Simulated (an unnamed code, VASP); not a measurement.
One calculation of MoS2, two programs

```
CELL_PARAMETERS angstrom
3.18454 0.00000 0.00000
-1.59227 2.75789 0.00000
0.00000 0.00000 27.55127
ATOMIC_POSITIONS crystal
S 0.66667 0.33333 0.33455
S 0.66667 0.33333 0.44749
S 0.33333 0.66667 0.55251
S 0.33333 0.66667 0.66545
Mo 0.33333 0.66667 0.39104
Mo 0.66667 0.33333 0.60896
```

Alike in both runs: functional PBE; dispersion D3(BJ); k mesh 9 × 9 × 1; occupations gaussian, width 0.05 eV; collinear spin.

The unnamed code relaxed the structure, and its values are those at the end. VASP's run is a single point on that final structure, the one shown.

|  | VASP | unnamed code |
| --- | --- | --- |
| version | VASP 6.6.1 | unnamed code |
| potentials or method | VASP PAW PBE potentials, release 64 (S, Mo_sv) | scalar-relativistic, plane waves, PAW |
| plane-wave cutoff (eV) | 520 | 420 |
| valence electrons in the cell | 52 | 52 |

|  | VASP | unnamed code | unnamed code less VASP |
| --- | --- | --- | --- |
| gap on the k mesh at the Fermi level (eV) | 1.05 | 1.04 | -0.018 |
| rms of the force components (eV/Å) | 0.012 | 0.007 | -0.0045 |
| net moment per atom (μB) | 0.00 | 0.00 | 0.000 |

The unnamed code's warnings: seeded moment not kept.

Time and hardware:

|  | unnamed code | VASP |
| --- | --- | --- |
| wall time | 36 s | not given |
| run on | 2 threads | 1 core |
| processor | Intel Xeon Platinum 8259CL (Skylake/Cascade Lake) | Intel Xeon Platinum 8375C (Ice Lake) |
| launch command | `dft run input.yaml --threads 2 --pin off --max-ram 4423MiB --backend cpu --events-out ev --progress --plain --runs-dir out` | `mpirun -np 1 vasp_std > vasp.out` |

Each run was timed once on a shared host, so it is rough. The unnamed code's time covers its whole relaxation, of 3 steps. The unnamed code was a development build. These times show the scale of the cost.
